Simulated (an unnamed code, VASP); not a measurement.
# One calculation of SiBr6, two programs

File INCAR:

```
SYSTEM = SiBr6
ALGO = Normal ; EDIFF = 1E-6
EDIFFG = -0.04 ; ENCUT = 600
GGA = PE ; IBRION = 2
ISIF = 3 ; ISMEAR = 0
LASPH = .True. ; LCHARG = .False.
LREAL = .False. ; LWAVE = .False.
NELM = 60 ; NSW = 90
PREC = Accurate ; SIGMA = 0.1
```

Contents of KPOINTS:

```
k-points
0
Gamma
  4 4 4
  0 0 0
```

Contents of POSCAR:

```
SiBr6
1.0
    6.0769140800      0.0000000000      0.0000000000
    0.0000000000      6.0769140800      0.0000000000
    0.0000000000      0.0000000000      6.0769140800
Si Br
1 6
Direct
    0.0000000000      0.0000000000      0.0000000000
    0.5000000000      0.5000000000      0.2000000000
    0.5000000000      0.5000000000      0.8000000000
    0.2000000000      0.5000000000      0.5000000000
    0.8000000000      0.5000000000      0.5000000000
    0.5000000000      0.2000000000      0.5000000000
    0.5000000000      0.8000000000      0.5000000000
```

Input for the unnamed code:

```yaml
crystal:
  lattice:
    - [6.07691408, 0.0, 0.0]
    - [0.0, 6.07691408, 0.0]
    - [0.0, 0.0, 6.07691408]
  atoms:
    - { symbol: Si, position: [0.0, 0.0, 0.0] }
    - { symbol: Br, position: [0.5, 0.5, 0.2] }
    - { symbol: Br, position: [0.5, 0.5, 0.8] }
    - { symbol: Br, position: [0.2, 0.5, 0.5] }
    - { symbol: Br, position: [0.8, 0.5, 0.5] }
    - { symbol: Br, position: [0.5, 0.2, 0.5] }
    - { symbol: Br, position: [0.5, 0.8, 0.5] }
basis:
  ecutwfc: 420
kpoints:
  mp_grid: { grid: [4, 4, 4] }
hamiltonian:
  xc: pbe
scf:
  occupations: { method: gaussian, width: 0.1 }
  lower_state_search: "off"
output:
  forces: true
  stress: true
  eigenvalues: true
relax:
  adjacent_minimum: "off"
  f_tol: 0.04
  max_steps: 70
  cell: { stress_tol: 0.4 }
```

Change from the starting cell: species swapped into the CaB6 type (Pm-3m, No. 221).

Alike in both runs: task relaxation of cell and atoms; functional PBE; k mesh 4 × 4 × 4; occupations gaussian, width 0.1 eV; no spin polarisation.

|  | VASP | unnamed code |
| --- | --- | --- |
| version | VASP 6.6.1 | unnamed code |
| potentials or method | VASP PAW PBE potentials, release 64 (Si, Br), cutoff 600 eV | scalar-relativistic, plane waves, PAW |
| valence electrons in the cell | 46 | 46 |

```tsv
	VASP	unnamed code	unnamed code less VASP
gap on the k mesh at the Fermi level, each at its own relaxed structure (eV)	none	none	-
relaxed volume (Å³/atom)	65.77	65.31	-0.456
relaxed cell length with the largest relative difference (Å)	7.722	7.704	-0.0179
```

A gap of «none» marks a metal or a gap that the smearing closes.

Noted on VASP's run: the volume moved by over 15 %.

How long it took:

- unnamed code: 61 s of wall time on 1 thread of an Arm Neoverse V2, started by `dft run input.yaml --threads 1 --pin off --max-ram 2048MiB --backend cpu --events-out ev --progress --plain --runs-dir out`.

Each run was timed once on a shared host, so it is rough. The unnamed code's time covers its whole relaxation, of 12 steps. The unnamed code was a development build. These times show the scale of the cost.
